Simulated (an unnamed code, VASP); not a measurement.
**One calculation of Si2Mo, two programs**

```
Si Mo
1.0
    -1.58708    1.58708    3.88876
     1.58708   -1.58708    3.88876
     1.58708    1.58708   -3.88876
Si Mo
2 1
Direct
  0.33523 0.33523 0.00000
  0.66477 0.66477 0.00000
  0.00000 0.00000 0.00000
```

Alike in both runs: functional LDA; k mesh 18 × 18 × 18; occupations gaussian, width 0.1 eV; no spin polarisation.

The unnamed code relaxed the structure, and its values are those at the end. VASP's run is a single point on that final structure, the one shown.

|  | VASP | unnamed code |
| --- | --- | --- |
| version | VASP 6.6.1 | unnamed code |
| potentials or method | VASP PAW LDA potentials, release 64 (Si, Mo_sv) | scalar-relativistic, plane waves, PAW |
| plane-wave cutoff (eV) | 520 | 420 |
| valence electrons in the cell | 22 | 22 |

The unnamed code gave:

```
gap on the k mesh at the Fermi level (eV) : none
pressure (GPa)                            : 0.0
rms of the force components (eV/Å)        : 0.000
```

Task: Estimate VASP's values.

Result: gap on the k mesh at the Fermi level (eV): none; pressure (GPa): 0.7; rms of the force components (eV/Å): 0.006.

LDA's correlation is that of Perdew and Zunger in VASP and of Perdew and Wang (1992) in the unnamed code. A gap of «none» marks a metal or a gap that the smearing closes.

Run times:

- unnamed code: 74 s of wall time on 1 thread of an Intel Xeon Platinum 8488C (Sapphire Rapids), started by `dft run input.yaml --threads 1 --pin off --max-ram 3072MiB --backend cpu --events-out ev --progress --plain --runs-dir out`.

Each run was timed once on a shared host, so it is rough. The unnamed code's time covers its whole relaxation, of 6 steps. The unnamed code was a development build.
